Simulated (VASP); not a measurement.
The system is Ti.

```xyz
4
Lattice="4.1300 0.0000 0.0000 0.0000 4.1300 0.0000 0.0000 0.0000 4.1300" Properties=species:S:1:pos:R:3 pbc="T T T"
Ti    0.0000    0.0000    0.0000
Ti    0.0000    2.0650    2.0650
Ti    2.0650    0.0000    2.0650
Ti    2.0650    2.0650    0.0000
```

This isn't the form of Ti at room conditions, which is hcp.

- Program: VASP 6.6.1
- Task: relaxation of cell and atoms
- Functional: PBEsol
- Potentials or basis: VASP PAW PBE potentials, release 64 (Ti_sv)
- Cutoff: 500 eV
- k mesh: 6 × 6 × 6
- Occupations: fermi-dirac, width 0.1 eV
- Spin: no spin polarisation

At the start: pressure -5.7 GPa; volume 17.61 Å³/atom.

Question: How do energy, volume and symmetry change on relaxing?

Answer: Over 3 steps the energy falls by 17.4 meV/atom and the volume is 16.67 Å³/atom (-5.3 %); space group Fm-3m (No. 225, to 0.1 Å) before and after.

Step by step:
```csv
step,energy change (eV),largest force (eV/Å),pressure (GPa),volume (Å³)
1,0.0000,0.0000,-5.70,70.44
2,-0.0370,0.0000,4.44,64.25
3,-0.0698,0.0000,-0.02,66.68
```

Final structure:
```
Ti
1.0
     4.05511    0.00000    0.00000
     0.00000    4.05511    0.00000
     0.00000    0.00000    4.05511
Ti
4
Direct
  0.00000 0.00000 0.00000
  0.00000 0.50000 0.50000
  0.50000 0.00000 0.50000
  0.50000 0.50000 0.00000
```

Caveat: the highest band is partly filled, so the run has too few bands; the PAW data sets were made with another functional, which shifts forces and pressure a little.

Run time: the PBEsol cell relaxation behind this (4 atoms in its input) took 2.3 min (wall time) on one MPI rank of Intel Xeon 8481C. Launch command: `mpirun -np 1 vasp_std > vasp.out`. The host was shared, so the time is rough.
